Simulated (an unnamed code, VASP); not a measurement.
**MnSi4C in VASP and in the unnamed code**

```
Mn Si C
1.0
     0.00000    3.44783    3.44783
     3.44783    0.00000    3.44783
     3.44783    3.44783    0.00000
Mn Si C
1 4 1
Direct
  0.25000 0.25000 0.25000
  0.62549 0.62549 0.12354
  0.62549 0.12354 0.62549
  0.12354 0.62549 0.62549
  0.62549 0.62549 0.62549
  0.00000 0.00000 0.00000
```

Change from the starting cell: species swapped into the CaErAl4 type (F-43m, No. 216).

Alike in both runs: functional PBE; k mesh 10 × 10 × 10; occupations gaussian, width 0.1 eV; collinear spin.

The unnamed code relaxed the structure, and its values are those at the end. VASP's run is a single point on that final structure, the one shown.

|  | VASP | unnamed code |
| --- | --- | --- |
| version | VASP 6.6.1 | unnamed code |
| potentials or method | VASP PAW PBE potentials, release 64 (Mn_pv, Si, C) | scalar-relativistic, plane waves, PAW |
| plane-wave cutoff (eV) | 520 | 420 |
| valence electrons in the cell | 33 | 35 |

The unnamed code gave:

| Quantity | Value |
| --- | --- |
| gap on the k mesh at the Fermi level (eV) | none |
| pressure (GPa) | 0.0 |
| net moment per atom (μB) | 0.54 |
| size of the moment on the site where the two differ most (μB) | 0.30 |

Estimate VASP's values.

gap on the k mesh at the Fermi level (eV): none; pressure (GPa): -0.1; net moment per atom (μB): 0.54; size of the moment on the site where the two differ most (μB): 0.18.

Site moments also hang on the region over which each program counts them. A gap of «none» marks a metal or a gap that the smearing closes. With one functional, cell and mesh, what is left measures potentials, basis and numerics. VASP's potentials hold 33 valence electrons a cell and the unnamed code's 35, so a difference there can come from the potentials and not from the codes.

Time and hardware:

|  | VASP | unnamed code |
| --- | --- | --- |
| wall time | not given | 100 s |
| run on | 1 core | 1 thread |
| processor | Intel Xeon 6975P-C (Granite Rapids) | Arm Neoverse V2 |
| launch command | `mpirun -np 1 vasp_std > vasp.out` | `dft run input.yaml --threads 1 --pin off --max-ram 2560MiB --backend cpu --events-out ev --progress --plain --runs-dir out` |

Each run was timed once on a shared host, so it is rough. The unnamed code's time covers its whole relaxation, of 4 steps. The unnamed code was a development build. These times show the scale of the cost.
